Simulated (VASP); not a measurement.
# Zn3S2O (I-4m2) in VASP: relaxation of cell and atoms with PBE

Aim: the relaxation of cell and atoms of Zn3S2O with PBE.

All numbers are computed with VASP 6.6.1; they aren't measurements. Logs are shortened: lines on timing, memory, paths and dates and some standing lists are left out, and cuts for length are marked.

## 1. The cell of the first run

It takes space group I-4m2 (No. 119, tetragonal). The conventional cell has a = 3.681 Å, b = 3.681 Å, c = 15.219 Å, α = 90.00°, β = 90.00°, γ = 90.00°. Zn (site symmetry 2mm) has 2 O at 2.08 Å and 2 S at 2.32 Å within 2.8 Å. Within 3.1 Å of Zn (site symmetry -4m2) lie 4 S at 2.32 Å. S (site symmetry 2mm) has 4 Zn at 2.32 Å within 3.1 Å. O (site symmetry -4m2) has 4 Zn at 2.08 Å within 2.8 Å.

## 2. Relaxation of cell and atoms, PBE

INCAR

```
  PREC = Accurate
  ENCUT = 600
  EDIFF = 1E-7
  ISMEAR = 0
  SIGMA = 0.02
  LREAL = False
  LASPH = True
  NELM = 80
  ALGO = Normal
  ISIF = 3
  LWAVE = False
  LCHARG = False
  GGA = PE
  IBRION = 2
  NSW = 100
  EDIFFG = -0.01
```

KPOINTS

```
Automatic mesh
0
Gamma
  10 10 10
```

POSCAR

```
Zn3S2O
1.0
   -1.8403942449      1.8403942449      7.6096010520
    1.8403942449     -1.8403942449      7.6096010520
    1.8403942449      1.8403942449     -7.6096010520
Zn S O
3 2 1
Direct
    0.5636551591      0.0636551591      0.5000000000
    0.2500000000      0.7500000000      0.5000000000
    0.9363448409      0.4363448409      0.5000000000
    0.8433374454      0.8433374454      0.0000000000
    0.1566625546      0.1566625546      0.0000000000
    0.5000000000      0.5000000000      0.0000000000
```

Potentials or basis: VASP PAW PBE potentials, release 64 (Zn, S, O).

Launch:

```
$ cat potpaw_PBE.64/Zn/POTCAR potpaw_PBE.64/S/POTCAR potpaw_PBE.64/O/POTCAR > POTCAR
$ mpirun -np 1 vasp_std > vasp.out
```

OUTCAR:

```text
PREC = Accurate
   ENCUT = 600
   EDIFF = 1E-7
   ISMEAR = 0
   LREAL = False
   LASPH = True
   NELM = 80
   ISIF = 3
   GGA = PE
   IBRION = 2
   NSW = 100
   EDIFFG = -0.01

 ion  position               nearest neighbor table
   1  0.564  0.064  0.500-   6 2.08   6 2.08   5 2.32   5 2.32
   2  0.250  0.750  0.500-   4 2.32   5 2.32   4 2.32   5 2.32
   3  0.936  0.436  0.500-   6 2.08   6 2.08   4 2.32   4 2.32
   4  0.843  0.843  0.000-   3 2.32   3 2.32   2 2.32   2 2.32
   5  0.157  0.157  0.000-   1 2.32   1 2.32   2 2.32   2 2.32
   6  0.500  0.500  0.000-   1 2.08   3 2.08   1 2.08   3 2.08

  LATTYP: Found a body centered tetragonal cell.
 ALAT       =     3.6807884898
 C/A-ratio  =     4.1347668159

  Lattice vectors:

 A1 = (  -1.8403942449,   1.8403942449,   7.6096010520)
 A2 = (   1.8403942449,  -1.8403942449,   7.6096010520)
 A3 = (   1.8403942449,   1.8403942449,  -7.6096010520)

Analysis of symmetry for initial positions (statically):
=====================================================================
 Subroutine PRICEL returns:
 Original cell was already a primitive cell.

 Routine SETGRP: Setting up the symmetry group for a
 body centered tetragonal supercell.

 Subroutine GETGRP returns: Found  8 space group operations
 (whereof  8 operations were pure point group operations)
 out of a pool of 16 trial point group operations.

The static configuration has the point symmetry D_2d.

Analysis of symmetry for dynamics (positions and initial velocities):
=====================================================================
 Subroutine PRICEL returns:
 Original cell was already a primitive cell.

 Routine SETGRP: Setting up the symmetry group for a
 body centered tetragonal supercell.

 Subroutine GETGRP returns: Found  8 space group operations
 (whereof  8 operations were pure point group operations)
 out of a pool of 16 trial point group operations.

The dynamic configuration has the point symmetry D_2d.

 Subroutine INISYM returns: Found  8 space group operations
 (whereof  8 operations are pure point group operations),
 and found     1 'primitive' translations

----------------------------------------------------------------------------------------

                                     Primitive cell

  volume of cell :     103.0964

  direct lattice vectors                    reciprocal lattice vectors
    -1.840394245  1.840394245  7.609601052     0.000000000  0.271680919  0.065706467
     1.840394245 -1.840394245  7.609601052     0.271680919  0.000000000  0.065706467
     1.840394245  1.840394245 -7.609601052     0.271680919  0.271680919  0.000000000

  length of vectors
     8.042395795  8.042395795  8.042395795     0.279513616  0.279513616  0.384214840

  position of ions in fractional coordinates (direct lattice)
     0.563655159  0.063655159  0.500000000
     0.250000000  0.750000000  0.500000000
     0.936344841  0.436344841  0.500000000
     0.843337445  0.843337445  0.000000000
     0.156662555  0.156662555  0.000000000
     0.500000000  0.500000000  0.000000000

  ion indices of the primitive-cell ions
   primitive index   ion index
                 1           1
                 2           2
                 3           3
                 4           4
                 5           5
                 6           6

----------------------------------------------------------------------------------------

 KPOINTS: Automatic mesh

Automatic generation of k-mesh.
 Grid dimensions read from file:
 generate k-points for:   10   10   10

 Generating k-lattice:

  Cartesian coordinates                     Fractional coordinates (reciprocal lattice)
     0.000000000  0.027168092  0.006570647     0.100000000  0.000000000  0.000000000
     0.027168092  0.000000000  0.006570647     0.000000000  0.100000000  0.000000000
     0.027168092  0.027168092  0.000000000     0.000000000  0.000000000  0.100000000

  Length of vectors
     0.027951362  0.027951362  0.038421484

  Shift w.r.t. Gamma in fractional coordinates (k-lattice)
     0.000000000  0.000000000  0.000000000

 Subroutine IBZKPT returns following result:
 ===========================================

 Found    102 irreducible k-points:

 Following reciprocal coordinates:
            Coordinates               Weight
  0.000000  0.000000  0.000000      1.000000
  0.100000  0.000000  0.000000      8.000000
  0.200000  0.000000  0.000000      8.000000
  0.300000  0.000000 -0.000000      8.000000
  0.400000  0.000000  0.000000      8.000000
  0.500000  0.000000 -0.000000      4.000000
[... 16 lines left out ...]
  0.300000  0.300000 -0.000000      8.000000
  0.400000  0.300000 -0.000000     16.000000
 [... further k-points ...]
   k-points           NKPTS =    102   k-points in BZ     NKDIM =    102   number of bands    NBANDS=     32
   number of dos      NEDOS =    301   number of ions     NIONS =      6
   total plane-waves  NPLWV = 262144
   dimension x,y,z NGX =    64 NGY =   64 NGZ =   64
   dimension x,y,z NGXF=   128 NGYF=  128 NGZF=  128
   ions per type =               3   2   1
   NGX,Y,Z   is equivalent  to a cutoff of  13.23, 13.23, 13.23 a.u.
   NGXF,Y,Z  is equivalent  to a cutoff of  26.46, 26.46, 26.46 a.u.
 SYSTEM =  unknown system
   PREC   = accura    normal or accurate (medium, high low for compatibility)
   ISTART =      0    job   : 0-new  1-cont  2-samecut
   ICHARG =      2    charge: 1-file 2-atom 10-const
   ISPIN  =      1    spin polarized calculation?
   LNONCOLLINEAR =      F non collinear calculations
   LSORBIT =      F    spin-orbit coupling
   LASPH  =      T    aspherical Exc in radial PAW
   ENCUT  =  600.0 eV  44.10 Ry    6.64 a.u.  16.06 16.06 16.06*2*pi/ulx,y,z
   NELM   =     80;   NELMIN=  2; NELMDL= -5     # of ELM steps
   EDIFF  = 0.1E-06   stopping-criterion for ELM
   LREAL  =      F    real-space projection
   EDIFFG = -.1E-01   stopping-criterion for IOM
   NSW    =    100    number of steps for IOM
   IBRION =      2    ionic relax: 0-MD 1-quasi-New 2-CG
   NFREE  =      1    steps in history (QN), initial steepest desc. (CG)
   ISIF   =      3    stress and relaxation
   ISYM   =      2    0-nonsym 1-usesym 2-fastsym
   POTIM  = 0.5000    time-step for ionic-motion
   TEBEG  =    0.0;   TEEND  =   0.0 temperature during run
   PSTRESS=    0.0 pullay stress
   NELECT =      54.0000    total number of electrons
   NUPDOWN=      -1.0000    fix difference up-down
   EMIN   =  10.00;   EMAX   =-10.00  energy-range for DOS
   EFERMI =   0.00;   METHOD = LEGACY
   ISMEAR =     0;   SIGMA  =   0.02  broadening in eV -4-tet -1-fermi 0-gaus
   EFERMI_NEDOS =   21; number of points for ismear=-14 and -15
   IALGO  =     38    algorithm
   IMIX   =      4    mixing-type and parameters
     AMIX     =   0.40;   BMIX     =  1.00
     AMIX_MAG =   1.60;   BMIX_MAG =  1.00
  volume/ion in A,a.u.               =      17.18       115.95
  Fermi-wavevector in a.u.,A,eV,Ry     =   1.319648  2.493774 23.694161  1.741472
  Thomas-Fermi vector in A             =   2.449531
   LORBIT       =      0    0 simple, 1 ext, 2 COOP (PROOUT), +10 PAW based schemes
   GGA     = PE    functional components
   LHFCALC =     F    Hartree Fock is set to
   AEXX    =    0.0000 exact exchange contribution
   IVDW    =     0    specifies the selected vdW correction
   LEPSILON=     F    determine dielectric tensor
   LRPA    =     F    only Hartree local field effects (RPA)
 conjugate gradient relaxation of ions
 non-spin polarized calculation
 Gauss-broadening in eV      SIGMA  =   0.02
  energy-cutoff  :      600.00
  volume of cell :      103.10
 maximum number of plane-waves:      3502
   NGX = 33   NGY = 33   NGZ = 33

--------------------------------------- Ionic step        1  -------------------------------------------

 number of electron      54.0000003 magnetization

 Free energy of the ion-electron system (eV)
  ---------------------------------------------------
  ext. energy  EPLUGINS =         0.00000000
  ---------------------------------------------------
  free energy    TOTEN  =       -22.18264512 eV

  energy without entropy =      -22.18264512  energy(sigma->0) =      -22.18264512

------------------------ aborting loop because EDIFF is reached ----------------------------------------

  FORCE on cell =-STRESS in cart. coord.  units (eV):
  Direction    XX          YY          ZZ          XY          YZ          ZX
  --------------------------------------------------------------------------------------
  -------------------------------------------------------------------------------------
  Total        0.1989143      0.1989143      0.0554906      0.0000000     -0.0000000      0.0000000
  in kB        3.0912414      3.0912414      0.8623558      0.0000000     -0.0000000      0.0000000
  external PRESSURE =       2.3482795 kB  Pullay stress =       0.0000000 kB
[... 185 lines left out ...]
  energy  without entropy=      -22.1829686328  energy(sigma->0) =      -22.18296863

--------------------------------------- Ionic step        6  -------------------------------------------

 number of electron      54.0000003 magnetization

 Free energy of the ion-electron system (eV)
  ---------------------------------------------------
  ext. energy  EPLUGINS =         0.00000000
  ---------------------------------------------------
  free energy    TOTEN  =       -22.18304121 eV

  energy without entropy =      -22.18304121  energy(sigma->0) =      -22.18304121

 E-fermi :   1.9635     XC(G=0):  -9.9361

 val. band max:        1.8666495254   @ k =   0.0000   0.0000   0.0000
 cond. band min:       2.9709504125   @ k =   0.0000   0.0000   0.0000
 fundamental gap:      1.1043008870
 Fermi energy:         1.9634555656

 k-point     1 :       0.0000    0.0000    0.0000
  band No.  band energies     occupation
      1     -15.3591      2.00000
      2     -10.9979      2.00000
      3     -10.4111      2.00000
      4      -4.5241      2.00000
      5      -4.4414      2.00000
      6      -4.3272      2.00000
[... 829 lines left out ...]
     31       7.2295      0.00000
     32       7.9110      0.00000

 [... further k-points ...]

------------------------ aborting loop because EDIFF is reached ----------------------------------------

  FORCE on cell =-STRESS in cart. coord.  units (eV):
  Direction    XX          YY          ZZ          XY          YZ          ZX
  --------------------------------------------------------------------------------------
  -------------------------------------------------------------------------------------
  Total        0.0121549      0.0121549     -0.0227559      0.0000000      0.0000000      0.0000000
  in kB        0.1883981      0.1883981     -0.3527123      0.0000000      0.0000000      0.0000000
  external PRESSURE =       0.0080280 kB  Pullay stress =       0.0000000 kB
[... 21 lines left out ...]
  FREE ENERGIE OF THE ION-ELECTRON SYSTEM (eV)
  ---------------------------------------------------
  free  energy   TOTEN  =       -22.1830412106 eV

  energy  without entropy=      -22.1830412106  energy(sigma->0) =      -22.18304121

 reached required accuracy - stopping structural energy minimisation
```

Wall time 2.3 h (1 thread of Oxide Virtual Turin-like, shared host); peak memory 0.81 GiB.

What came out:

```yaml
Free_energy: -22.1830 eV
Relaxed_volume: 17.23 Å³/atom
Relaxed_cell: a = 8.033 Å, b = 8.033 Å, c = 8.033 Å, α = 153.45°, β = 153.45°, γ = 37.89°
Space_group_after_relaxing_to_0.1_Å: I-4m2 (No. 119)
Energy_gained_by_relaxing: 0.1 meV/atom
Ionic_steps: 6
Pressure_after_relaxing: 0.0 GPa
Largest_force_after_relaxing: 0.008 eV/Å
Band_gap_on_the_k_mesh: 1.10 eV
```

Forces in eV/Å, atoms in the order of the input:
```
Zn   0.000  0.000 -0.008
Zn   0.000  0.000  0.000
Zn   0.000  0.000  0.008
S    0.000  0.000  0.001
S    0.000  0.000 -0.001
O    0.000  0.000  0.000
```

The path:
| step | energy change (eV) | largest force (eV/Å) | pressure (GPa) | volume (Å³) |
| --- | --- | --- | --- | --- |
| 1 | 0.0000 | 0.0030 | 0.23 | 103.10 |
| 2 | -0.0002 | 0.0023 | -0.10 | 103.47 |
| 3 | -0.0003 | 0.0020 | -0.03 | 103.40 |
| 4 | -0.0003 | 0.0020 | -0.03 | 103.41 |
| 5 | -0.0003 | 0.0034 | -0.02 | 103.39 |
| 6 | -0.0004 | 0.0082 | 0.00 | 103.37 |

Final structure:
```cif
data_structure
_symmetry_space_group_name_H-M 'P 1'
_symmetry_Int_Tables_number 1
_cell_length_a 8.0330
_cell_length_b 8.0330
_cell_length_c 8.0330
_cell_angle_alpha 153.455
_cell_angle_beta 153.455
_cell_angle_gamma 37.893
_cell_volume 103.37
loop_
_atom_site_label
_atom_site_type_symbol
_atom_site_fract_x
_atom_site_fract_y
_atom_site_fract_z
_atom_site_occupancy
Zn1 Zn 0.56364 0.06364 0.50000 1
Zn2 Zn 0.25000 0.75000 0.50000 1
Zn3 Zn 0.93636 0.43636 0.50000 1
S1 S 0.84336 0.84336 0.00000 1
S2 S 0.15664 0.15664 0.00000 1
O1 O 0.50000 0.50000 0.00000 1
```

Levels at points of the mesh, in eV from the valence-band top:
```tsv
k point	band 23	band 24	band 25	band 26	band 27	band 28	band 29	band 30	band 31	band 32
(0.00, 0.00, 0.00)	-1.30	-1.30	-0.19	0.00	0.00	1.10	4.56	4.68	5.05	5.25
(0.50, 0.00, 0.00)	-1.78	-1.76	-0.91	-0.53	-0.46	3.00	4.32	5.18	5.98	6.97
(0.50, 0.50, 0.00)	-2.58	-2.55	-2.34	-2.08	-2.06	3.66	4.77	4.82	5.03	5.60
(0.50, 0.50, 0.50)	-1.23	-0.89	-0.89	-0.27	-0.27	2.73	3.90	4.23	4.84	5.87
```

A k mesh can miss the band edges.
